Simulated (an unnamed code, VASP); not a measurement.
# Two plane-wave programs on LiH

Contents of INCAR:

```
PREC = Accurate
ENCUT = 520
EDIFF = 1E-6
ISMEAR = 0
SIGMA = 0.05
LREAL = False
LASPH = True
NELM = 100
ALGO = Normal
ISIF = 2
LWAVE = False
LCHARG = False
GGA = PS
NBANDS = 24
```

Contents of KPOINTS:

```
Automatic mesh
0
Gamma
  9 9 2
```

The input POSCAR:

```
LiH
1.0
    1.9895719486     -1.9895719486      0.0000000000
    1.9895719486      0.0000000000     -1.9895719486
    7.8716852538      7.8716852538      7.8716852538
Li H
6 6
Direct
    1.0000000000      0.0000000000      0.3791256671
    0.3333333333      0.3333333333      0.2106253706
    0.6666666667      0.6666666667      0.5476259635
    1.0000000000      1.0000000000      0.8846265565
    0.3333333333      0.3333333333      0.7161262600
    0.6666666667      0.6666666667      0.0421250741
    0.6666666667      0.6666666667      0.2948755188
    0.0000000000      0.0000000000      0.1263752224
    0.3333333333      0.3333333333      0.4633758153
    0.6666666667      0.6666666667      0.8003764083
    1.0000000000      1.0000000000      0.6318761118
    0.3333333333      0.3333333333      0.9688767047
```

Input for the unnamed code:

```yaml
crystal:
  lattice:
    - [1.9895719486, -1.9895719486, 0.0]
    - [1.9895719486, 0.0, -1.9895719486]
    - [7.8716852538, 7.8716852538, 7.8716852538]
  atoms:
    - { symbol: Li, position: [1.0, 0.0, 0.3791256671] }
    - { symbol: Li, position: [0.3333333333, 0.3333333333, 0.2106253706] }
    - { symbol: Li, position: [0.6666666667, 0.6666666667, 0.5476259635] }
    - { symbol: Li, position: [1.0, 1.0, 0.8846265565] }
    - { symbol: Li, position: [0.3333333333, 0.3333333333, 0.71612626] }
    - { symbol: Li, position: [0.6666666667, 0.6666666667, 0.0421250741] }
    - { symbol: H, position: [0.6666666667, 0.6666666667, 0.2948755188] }
    - { symbol: H, position: [0.0, 0.0, 0.1263752224] }
    - { symbol: H, position: [0.3333333333, 0.3333333333, 0.4633758153] }
    - { symbol: H, position: [0.6666666667, 0.6666666667, 0.8003764083] }
    - { symbol: H, position: [1.0, 1.0, 0.6318761118] }
    - { symbol: H, position: [0.3333333333, 0.3333333333, 0.9688767047] }
basis:
  ecutwfc: 420
kpoints:
  mp_grid: { grid: [9, 9, 2] }
hamiltonian:
  xc: pbesol
scf:
  occupations: { method: gaussian, width: 0.05 }
output:
  forces: true
  stress: true
  eigenvalues: true
  write_density: true
  write_potential: true
  elf: true
  volumetric_format: npy
```

Alike in both runs: task single point; functional PBEsol; k mesh 9 × 9 × 2; occupations gaussian, width 0.05 eV; no spin polarisation.

|  | VASP | unnamed code |
| --- | --- | --- |
| version | VASP 6.6.1 | unnamed code |
| potentials or method | VASP PAW PBE potentials, release 64 (Li_sv, H) | scalar-relativistic, plane waves, PAW |
| plane-wave cutoff (eV) | 520 | 420 |
| valence electrons in the cell | 24 | 24 |

The unnamed code gave:

```
gap on the k mesh at the Fermi level (eV) : 3.01
least direct gap on the mesh (eV)         : 3.01
rms of the force components (eV/Å)        : 0.088
```

**Question.** What did VASP give for the same quantities?

**Answer.** gap on the k mesh at the Fermi level (eV): 3.01; least direct gap on the mesh (eV): 3.01; rms of the force components (eV/Å): 0.089.

VASP's potentials were made for PBE, not for PBEsol. Atom by atom the forces differ by 0.000 eV/Å (rms over components).

Noted on VASP's run: the cutoff is under 1.25 times that of the potentials, so the pressure is a little rough.

Time and hardware:

- unnamed code: 2.5 s of wall time on 2 threads of an Intel Xeon at 2.6 GHz (Ice Lake), started by `dft run input.yaml --threads 2 --pin off --max-ram 5120MiB --backend cpu --events-out ev --progress --plain --runs-dir out`.

Each run was timed once on a host shared with other jobs, which can slow it. A time includes anything else that the run computed. The unnamed code was a development build.
